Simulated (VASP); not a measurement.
# Pb (Fm-3m) in VASP: single point with PBE

Aim: the single point of Pb with PBE.

All numbers are computed with VASP 6.6.1; they aren't measurements. Logs are shortened: lines on timing, memory, paths and dates and some standing lists are left out, and cuts for length are marked.

## (1) The cell of the first run

Symmetry: Fm-3m, No. 225, cubic system. The conventional cell has a = 5.042 Å, b = 5.042 Å, c = 5.042 Å, α = 90.00°, β = 90.00°, γ = 90.00°. Pb (site symmetry m-3m) has 12 Pb at 3.57 Å within 4.7 Å.

## (2) Single point, PBE

INCAR reads:

```
SYSTEM = Pb
PREC = Accurate
ENCUT = 500
EDIFF = 1E-6
ISMEAR = 0
SIGMA = 0.1
LREAL = .False.
LASPH = .True.
NELM = 120
ALGO = Normal
ISIF = 2
LWAVE = .False.
LCHARG = .True.
GGA = PE
LELF = .True.
LVHAR = .True.
NBANDS = 13
GGA_COMPAT = .False.
```

KPOINTS reads:

```
Automatic mesh
0
Gamma
  21 21 21
  0 0 0
```

POSCAR reads:

```
Pb
1.0
    0.0000000000      2.5211473275      2.5211473275
    2.5211473275      0.0000000000      2.5211473275
    2.5211473275      2.5211473275      0.0000000000
Pb
1
Direct
    0.0000000000      0.0000000000      0.0000000000
```

Potentials or basis: VASP PAW PBE potentials, release 64 (Pb_d).

Run with:

```bash
$ cat potpaw_PBE.64/Pb_d/POTCAR > POTCAR
$ mpirun -np 1 vasp_std > vasp.out
```

OUTCAR:

```text
SYSTEM = Pb
   PREC = Accurate
   ENCUT = 500
   EDIFF = 1E-6
   ISMEAR = 0
   LREAL = .False.
   LASPH = .True.
   NELM = 120
   ISIF = 2
   GGA = PE

 ion  position               nearest neighbor table
   1  0.000  0.000  0.000-

  LATTYP: Found a face centered cubic cell.
 ALAT       =     5.0422946550

  Lattice vectors:

 A1 = (   0.0000000000,   2.5211473275,   2.5211473275)
 A2 = (   2.5211473275,   0.0000000000,   2.5211473275)
 A3 = (   2.5211473275,   2.5211473275,   0.0000000000)

Analysis of symmetry for initial positions (statically):
=====================================================================
 Subroutine PRICEL returns:
 Original cell was already a primitive cell.

 Routine SETGRP: Setting up the symmetry group for a
 face centered cubic supercell.

 Subroutine GETGRP returns: Found 48 space group operations
 (whereof 48 operations were pure point group operations)
 out of a pool of 48 trial point group operations.

The static configuration has the point symmetry O_h .

Analysis of symmetry for dynamics (positions and initial velocities):
=====================================================================
 Subroutine PRICEL returns:
 Original cell was already a primitive cell.

 Routine SETGRP: Setting up the symmetry group for a
 face centered cubic supercell.

 Subroutine GETGRP returns: Found 48 space group operations
 (whereof 48 operations were pure point group operations)
 out of a pool of 48 trial point group operations.

The dynamic configuration has the point symmetry O_h .

 Subroutine INISYM returns: Found 48 space group operations
 (whereof 48 operations are pure point group operations),
 and found     1 'primitive' translations

----------------------------------------------------------------------------------------

                                     Primitive cell

  volume of cell :      32.0498

  direct lattice vectors                    reciprocal lattice vectors
     0.000000000  2.521147328  2.521147328    -0.198322404  0.198322404  0.198322404
     2.521147328  0.000000000  2.521147328     0.198322404 -0.198322404  0.198322404
     2.521147328  2.521147328  0.000000000     0.198322404  0.198322404 -0.198322404

  length of vectors
     3.565440743  3.565440743  3.565440743     0.343504481  0.343504481  0.343504481

  position of ions in fractional coordinates (direct lattice)
     0.000000000  0.000000000  0.000000000

  ion indices of the primitive-cell ions
   primitive index   ion index
                 1           1

[... 82 lines left out ...]
   NELECT =      14.0000    total number of electrons
   NUPDOWN=      -1.0000    fix difference up-down
   EMIN   =  10.00;   EMAX   =-10.00  energy-range for DOS
   EFERMI =   0.00;   METHOD = LEGACY
   ISMEAR =     0;   SIGMA  =   0.10  broadening in eV -4-tet -1-fermi 0-gaus
   EFERMI_NEDOS =   21; number of points for ismear=-14 and -15
   IALGO  =     38    algorithm
   IMIX   =      4    mixing-type and parameters
     AMIX     =   0.40;   BMIX     =  1.00
     AMIX_MAG =   1.60;   BMIX_MAG =  1.00
  volume/ion in A,a.u.               =      32.05       216.28
  Fermi-wavevector in a.u.,A,eV,Ry     =   1.242155  2.347333 20.993112  1.542950
  Thomas-Fermi vector in A             =   2.376522
   LORBIT       =      0    0 simple, 1 ext, 2 COOP (PROOUT), +10 PAW based schemes
   GGA     = PE    functional components
   LHFCALC =     F    Hartree Fock is set to
   AEXX    =    0.0000 exact exchange contribution
   IVDW    =     0    specifies the selected vdW correction
   LEPSILON=     F    determine dielectric tensor
   LRPA    =     F    only Hartree local field effects (RPA)
 non-spin polarized calculation
 Gauss-broadening in eV      SIGMA  =   0.10
  energy-cutoff  :      500.00
  volume of cell :       32.05
 maximum number of plane-waves:       869
 NGX is ok and might be reduce to    28
   NGX = 13   NGY = 13   NGZ = 13

 number of electron      14.0000003 magnetization

 Free energy of the ion-electron system (eV)
  ---------------------------------------------------
  ext. energy  EPLUGINS =         0.00000000
  ---------------------------------------------------
  free energy    TOTEN  =        -3.56684459 eV

  energy without entropy =       -3.56475842  energy(sigma->0) =       -3.56580150

 E-fermi :   6.6861     XC(G=0):  -9.9219

 val. band max:        6.6769560275   @ k =  -0.4286   0.3810   0.1905
 cond. band min:       6.6989139950   @ k =  -0.3810   0.2857   0.0476
 fundamental gap:      0.0219579675
 Fermi energy:         6.6860939151

 k-point     1 :       0.0000    0.0000    0.0000
  band No.  band energies     occupation
      1     -10.3607      2.00000
      2     -10.3607      2.00000
      3     -10.3607      2.00000
      4     -10.2432      2.00000
      5     -10.2432      2.00000
      6      -4.7140      2.00000
      7      13.6640      0.00000
      8      13.6640      0.00000
      9      13.6640      0.00000
     10      16.4001      0.00000
     11      17.3171      0.00000
     12      18.7625      0.00000
     13      18.7625      0.00000
[... 354 lines left out ...]
  band No.  band energies     occupation
      1     -10.3720      2.00000
      2     -10.3453      2.00000
      3     -10.3421      2.00000
      4     -10.1552      2.00000
      5     -10.1429      2.00000
      6      -2.0473      2.00000
      7       3.8708      2.00000
      8      11.4727      0.00000
      9      12.2201      0.00000
     10      15.6310      0.00000
     11      16.2138      0.00000
     12      17.6924      0.00000
     13      18.4834      0.00000

 [... further k-points ...]

------------------------ aborting loop because EDIFF is reached ----------------------------------------

  FORCE on cell =-STRESS in cart. coord.  units (eV):
  Direction    XX          YY          ZZ          XY          YZ          ZX
  --------------------------------------------------------------------------------------
  -------------------------------------------------------------------------------------
  Total       -0.0305685     -0.0305685     -0.0305685      0.0000000      0.0000000     -0.0000000
  in kB       -1.5281289     -1.5281289     -1.5281289      0.0000000      0.0000000     -0.0000000
  external PRESSURE =      -1.5281289 kB  Pullay stress =       0.0000000 kB

 VOLUME and BASIS-vectors are now :
 -----------------------------------------------------------------------------
  energy-cutoff  :      500.00
  volume of cell :       32.05
      direct lattice vectors                 reciprocal lattice vectors
     0.000000000  2.521147328  2.521147328    -0.198322404  0.198322404  0.198322404
     2.521147328  0.000000000  2.521147328     0.198322404 -0.198322404  0.198322404
     2.521147328  2.521147328  0.000000000     0.198322404  0.198322404 -0.198322404

 POSITION                                       TOTAL-FORCE (eV/Angst)
 -----------------------------------------------------------------------------------
      0.00000      0.00000      0.00000        -0.000000      0.000000     -0.000000
 -----------------------------------------------------------------------------------
    total drift:                               -0.000000     -0.000000     -0.000000

  FREE ENERGIE OF THE ION-ELECTRON SYSTEM (eV)
  ---------------------------------------------------
  free  energy   TOTEN  =        -3.5668445867 eV

  energy  without entropy=       -3.5647584213  energy(sigma->0) =       -3.56580150
```

OSZICAR:

```text
N       E                     dE             d eps       ncg     rms          rms(c)
DAV:   1     0.105914512244E+03    0.10591E+03   -0.69379E+03  7514   0.120E+03
DAV:   2     0.162294783816E+01   -0.10429E+03   -0.10122E+03  7806   0.305E+02
DAV:   3    -0.345344588196E+01   -0.50764E+01   -0.50593E+01  9153   0.729E+01
DAV:   4    -0.357149582390E+01   -0.11805E+00   -0.11802E+00  9362   0.120E+01
DAV:   5    -0.357651853215E+01   -0.50227E-02   -0.50226E-02 10418   0.225E+00    0.481E-01
DAV:   6    -0.356851854192E+01    0.80000E-02   -0.12171E-02  9753   0.189E+00    0.247E-01
DAV:   7    -0.356683909836E+01    0.16794E-02   -0.53507E-03  9701   0.117E+00    0.905E-02
DAV:   8    -0.356684628652E+01   -0.71882E-05   -0.41011E-04  9542   0.320E-01    0.100E-02
DAV:   9    -0.356684514498E+01    0.11415E-05   -0.10392E-05 11004   0.522E-02    0.457E-03
DAV:  10    -0.356684458674E+01    0.55824E-06   -0.96812E-07  8142   0.109E-02
   1 F= -.35668446E+01 E0= -.35658015E+01  d E =-.208617E-02
```

Run time: 79 s. Hardware: 1 thread of AMD EPYC 7R13 (Zen 3), shared host; peak memory 0.21 GiB.

What came out:

| Item | Value |
| --- | --- |
| Free energy | -3.5668 eV |
| Pressure | -0.2 GPa |
| Band gap on the k mesh | zero (bands 7 and 8 overlap by 8.42 eV) |

Levels at points of the mesh, in eV from the Fermi level:
```csv
k point,band 5,band 6,band 7,band 8,band 9,band 10
"(0.00, 0.00, 0.00)",-16.93,-11.40,6.98,6.98,6.98,9.71
```

Caveat: spin-orbit coupling is left out, which moves the levels of the heavy elements.

The gap in the log of VASP goes by the Fermi energy; the results here count the filled bands.